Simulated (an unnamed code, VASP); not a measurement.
**MgO: VASP beside the unnamed code**

```
Mg O
1.0
     2.99564    0.00000    0.00000
    -1.49782    2.59430    0.00000
     0.00000    0.00000    2.73224
Mg O
1 1
Direct
  0.00000 0.00000 0.00000
  0.33333 0.66667 0.50000
```

Alike in both runs: task single point; functional HSE06; k mesh 6 × 6 × 6; occupations fermi-dirac, width 0.05 eV; no spin polarisation.

|  | VASP | unnamed code |
| --- | --- | --- |
| version | VASP 6.6.1 | unnamed code |
| potentials or method | VASP PAW PBE potentials, release 64 (Mg, O) | unnamed-code PAW |
| plane-wave cutoff (eV) | 520 | 420 |
| valence electrons in the cell | 8 | 16 |

VASP gave:

* gap on the k mesh at the Fermi level (eV): 4.08
* least direct gap on the mesh (eV): 4.49
* pressure (GPa): -12.9
* traceless stress, the component that is largest in VASP (GPa): -2.10

Task: Which values does the unnamed code return?

Result: gap on the k mesh at the Fermi level (eV): 4.12; least direct gap on the mesh (eV): 4.53; pressure (GPa): -12.5; traceless stress, the component that is largest in VASP (GPa): -2.05.

VASP's potentials hold 8 valence electrons a cell and the unnamed code's 16, so a difference there can come from the potentials and not from the codes.

Run times:

|  | VASP | unnamed code |
| --- | --- | --- |
| wall time | not given | 7.2 s |
| run on | 1 core | 2 threads |
| processor | Intel Xeon Platinum 8259CL (Skylake/Cascade Lake) | AMD EPYC 7R13 (Zen 3) |
| GPUs | none | 1 NVIDIA H100 GPU |
| launch command | `mpirun -np 1 vasp_std > vasp.out` | not recorded |

Each run was timed once on a shared host, so it is rough. A run may also have computed things that aren't shown. The unnamed code was a development build.
